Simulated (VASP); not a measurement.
Write the native input for VASP 6.6.1 that does the following.

| Item | Value |
| --- | --- |
| Task | single point |
| Functional | PBE |
| Potentials or basis | VASP PAW PBE potentials, release 64 (Zn, Se) |
| Cutoff | 500 eV |
| k mesh | 6 × 6 × 6 |
| Occupations | methfessel-paxton, width 0.001 eV |
| Spin | no spin polarisation |
| Dipole correction | no |
| Further INCAR settings | ALGO = Normal; EDIFF = 1e-06; NBANDS = 16 |

The structure of ZnSe lies in POSCAR:

```
ZnSe
1.0
    0.0000000000      2.8324246769      2.8324246769
    2.8324246769      0.0000000000      2.8324246769
    2.8324246769      2.8324246769      0.0000000000
Zn Se
1 1
Direct
    0.0000000000      0.0000000000      0.0000000000
    0.2500000000      0.2500000000      0.2500000000
```

The input as run:

INCAR

```
PREC = Accurate ; ENCUT = 500
EDIFF = 1E-6 ; ISMEAR = 1
SIGMA = 0.001 ; LREAL = False
LASPH = True ; NELM = 120
ALGO = Normal ; ISIF = 2
LWAVE = False ; LCHARG = False
GGA = PE ; NBANDS = 16
GGA_COMPAT = False
```

KPOINTS

```
Automatic mesh
0
Gamma
  6 6 6
```

Potentials or basis: VASP PAW PBE potentials, release 64 (Zn, Se).

Run with:

```console
$ cat potpaw_PBE.64/Zn/POTCAR potpaw_PBE.64/Se/POTCAR > POTCAR
$ mpirun -np 1 vasp_std > vasp.out
```

It gave:

The pressure is 2.5 GPa and the band gap on the k mesh is 1.29 eV.

Run time: 22 s on 1 thread of Intel Xeon 8481C, on a shared host, peak memory 0.17 GiB.
